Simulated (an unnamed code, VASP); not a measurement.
## One calculation of C, two programs

```
C
1.0
     0.00000    1.76587    1.76587
     1.76587    0.00000    1.76587
     1.76587    1.76587    0.00000
C
2
Direct
  0.87500 0.87500 0.87500
  0.12500 0.12500 0.12500
```

Alike in both runs: functional LDA; k mesh 16 × 16 × 16; occupations fermi-dirac, width 0.02 eV; no spin polarisation.

The unnamed code relaxed the structure, and its values are those at the end. VASP's run is a single point on that final structure, the one shown.

|  | VASP | unnamed code |
| --- | --- | --- |
| version | VASP 6.6.1 | unnamed code |
| potentials or method | VASP PAW LDA potentials, release 64 (C) | PAW with the unnamed code's default frozen-core files, scalar-relativistic |
| plane-wave cutoff (eV) | 520 | 420 |
| valence electrons in the cell | 8 | 8 |

VASP gave:

| Property | Result |
| --- | --- |
| gap on the k mesh at the Fermi level (eV) | 4.17 |
| pressure (GPa) | 1.6 |

Task: Estimate the unnamed code's values.

Result: gap on the k mesh at the Fermi level (eV): 4.17; pressure (GPa): 0.0.

LDA's correlation is that of Perdew and Zunger in VASP and of Perdew and Wang (1992) in the unnamed code.

How long it took:

|  | unnamed code | VASP |
| --- | --- | --- |
| wall time | 2.8 s | not given |
| run on | 2 threads | 1 core |
| processor | Intel Xeon Platinum 8488C (Sapphire Rapids) | AMD EPYC 7R13 (Zen 3) |
| launch command | `dft run input.yaml --threads 2 --pin off --max-ram 4096MiB --backend cpu --events-out ev --progress --plain --runs-dir out` | `mpirun -np 1 vasp_std > vasp.out` |

Each run was timed once on a host shared with other jobs, which can slow it. The unnamed code's time covers its whole relaxation, of 7 steps. The unnamed code was a development build. These times show the scale of the cost.
